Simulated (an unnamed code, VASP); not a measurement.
**Te2Mo in VASP and in the unnamed code**

File POSCAR:

```
Te2Mo
1.0
    3.4723274556      0.0000000000      0.0000000000
   -1.7361637278      3.0071237868      0.0000000000
    0.0000000000      0.0000000000     31.5341825584
Mo Te
1 2
Direct
    0.3333333333      0.6666666667      0.2854045759
    0.6666666667      0.3333333333      0.3431823707
    0.6666666667      0.3333333333      0.2276267811
```

File INCAR.step1:

```
PREC     = Accurate       # precision mode
ENCUT    = 520            # plane-wave cutoff, eV
ISMEAR   = 0              # smearing method
SIGMA    = 0.01           # smearing width, eV
LREAL    = False          # projectors in reciprocal space
LASPH    = True           # aspherical terms in the spheres
NELM     = 60             # most SCF steps
LDIPOL   = True         
IDIPOL   = 3            
DIPOL    = 0.5 0.5 0.285
NBANDS   = 20             # bands
GGA      = PE             # functional
ALGO     = Normal         # electronic algorithm
EDIFF    = 1E-4           # SCF threshold, eV
LWAVE    = True           # write WAVECAR
LCHARG   = False          # write CHGCAR
```

File INCAR.step2:

```
PREC     = Accurate       # precision mode
ENCUT    = 520            # plane-wave cutoff, eV
EDIFF    = 1E-6           # SCF threshold, eV
ISMEAR   = 0              # smearing method
SIGMA    = 0.01           # smearing width, eV
LREAL    = False          # projectors in reciprocal space
LASPH    = True           # aspherical terms in the spheres
NELM     = 60             # most SCF steps
ALGO     = Normal         # electronic algorithm
ISIF     = 2              # what is computed and relaxed
LWAVE    = False          # write WAVECAR
LCHARG   = False          # write CHGCAR
LDIPOL   = True         
IDIPOL   = 3            
DIPOL    = 0.5 0.5 0.285
METAGGA  = R2SCAN         # meta-GGA
LMIXTAU  = True         
NBANDS   = 20             # bands
ISTART   = 1
```

The input KPOINTS:

```
Automatic mesh
0
Gamma
  12 12 1
```

Input for the unnamed code:

```yaml
crystal:
  lattice:
    - [3.4723274556, 0.0, 0.0]
    - [-1.7361637278, 3.0071237868, 0.0]
    - [0.0, 0.0, 31.5341825584]
  atoms:
    - { symbol: Mo, position: [0.3333333333, 0.6666666667, 0.2854045759] }
    - { symbol: Te, position: [0.6666666667, 0.3333333333, 0.3431823707] }
    - { symbol: Te, position: [0.6666666667, 0.3333333333, 0.2276267811] }
  periodic: [true, true, false]
kpoints:
  mp_grid: { grid: [12, 12, 1] }
  band_path:
    path:
      - [0.0, 0.0, 0.0]
      - [0.5, 0.0, 0.0]
      - [0.3333333333, 0.3333333333, 0.0]
      - [0.190104, 0.190104, 0.0]
    npoints: 1
hamiltonian:
  xc: r2scan
scf:
  occupations: { method: fixed }
  n_extra_bands: 4
output:
  forces: true
  stress: true
  eigenvalues: true
```

Change from the starting cell: hydrostatic strain -2.5%.

Alike in both runs: task single point; functional r2SCAN; k mesh 12 × 12 × 1; no spin polarisation.

|  | VASP | unnamed code |
| --- | --- | --- |
| version | VASP 6.6.1 | unnamed code |
| potentials or method | VASP PAW PBE potentials, release 64 (Mo_sv, Te) | plane waves, PAW |
| plane-wave cutoff (eV) | 520 | 500 |
| occupations | gaussian, width 0.01 eV | fixed |
| valence electrons in the cell | 26 | 46 |

The unnamed code gave:

| Property | Result |
| --- | --- |
| gap on the k mesh at the Fermi level (eV) | 1.35 |
| rms of the force components (eV/Å) | 0.002 |

Problem. Which values does VASP return?

Solution. gap on the k mesh at the Fermi level (eV): 1.35; rms of the force components (eV/Å): 0.014.

VASP's potentials were made for PBE, not for r2SCAN. Atom by atom the forces differ by 0.012 eV/Å (rms over components). VASP's potentials hold 26 valence electrons a cell and the unnamed code's 46, so a difference there can come from the potentials and not from the codes.

Neither program's run includes spin-orbit coupling.

Time and hardware:

- unnamed code: 11 s of wall time on 4 threads of an Arm Neoverse V2, started by `dft run input.yaml --threads 4 --pin off --max-ram 5529MiB --backend cpu --events-out ev --progress --plain --runs-dir out`.

Each time is that of a single run on a host shared with other jobs, which can slow it. A run may also have computed things that aren't shown. The unnamed code was a development build.
